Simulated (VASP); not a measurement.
Input of a VASP 6.6.1 run:

Contents of POSCAR:

```
FeO
1.0
    0.0000000000      2.1631058700      2.1631058700
    2.1631058700      0.0000000000      2.1631058700
    2.1631058700      2.1631058700      0.0000000000
Fe O
1 1
Direct
    0.0000000000      0.0000000000      0.0000000000
    0.5000000000      0.5000000000      0.5000000000
```

INCAR.step1

```
ALGO = Normal ; EDIFF = 1E-6
ENCUT = 520 ; GGA = PE
GGA_COMPAT = F ; ISIF = 2
ISMEAR = -1 ; ISPIN = 2
LASPH = T ; LCHARG = T
LMAXMIX = 4 ; LORBIT = 11
LREAL = F ; LWAVE = F
MAGMOM = 0.09 0 ; NBANDS = 18
NEDOS = 2001 ; NELM = 200
PREC = Accurate ; SIGMA = 0.1
```

Contents of KPOINTS.step1:

```
k-points
0
Gamma
  9 9 9
```

File INCAR.step2:

```
ALGO = Normal ; EDIFF = 1E-6
ENCUT = 520 ; GGA = PE
GGA_COMPAT = F ; ICHARG = 11
ISIF = 2 ; ISMEAR = -5
ISPIN = 2 ; LASPH = T
LCHARG = F ; LMAXMIX = 4
LORBIT = 11 ; LREAL = F
LWAVE = F ; MAGMOM = 0.09 0
NBANDS = 18 ; NEDOS = 1001
NELM = 200 ; PREC = Accurate
SIGMA = 0.1
```

Contents of KPOINTS.step2:

```
k-points
0
Gamma
  14 14 14
```

Potentials or basis: VASP PAW PBE potentials, release 64 (Fe, O).

Launch:

```sh
$ cat potpaw_PBE.64/Fe/POTCAR potpaw_PBE.64/O/POTCAR > POTCAR
$ cp INCAR.step1 INCAR
$ cp KPOINTS.step1 KPOINTS
$ mpirun -np 1 vasp_std > vasp.out
$ cp INCAR.step2 INCAR
$ cp KPOINTS.step2 KPOINTS
$ mpirun -np 1 vasp_std > vasp.out
```

Predict the net moment.

0.00 μB per cell.

The VASP run behind this (2 atoms in its input) took 2.1 min of wall time on one MPI rank of Intel Xeon 8481C. The host was shared with other jobs.
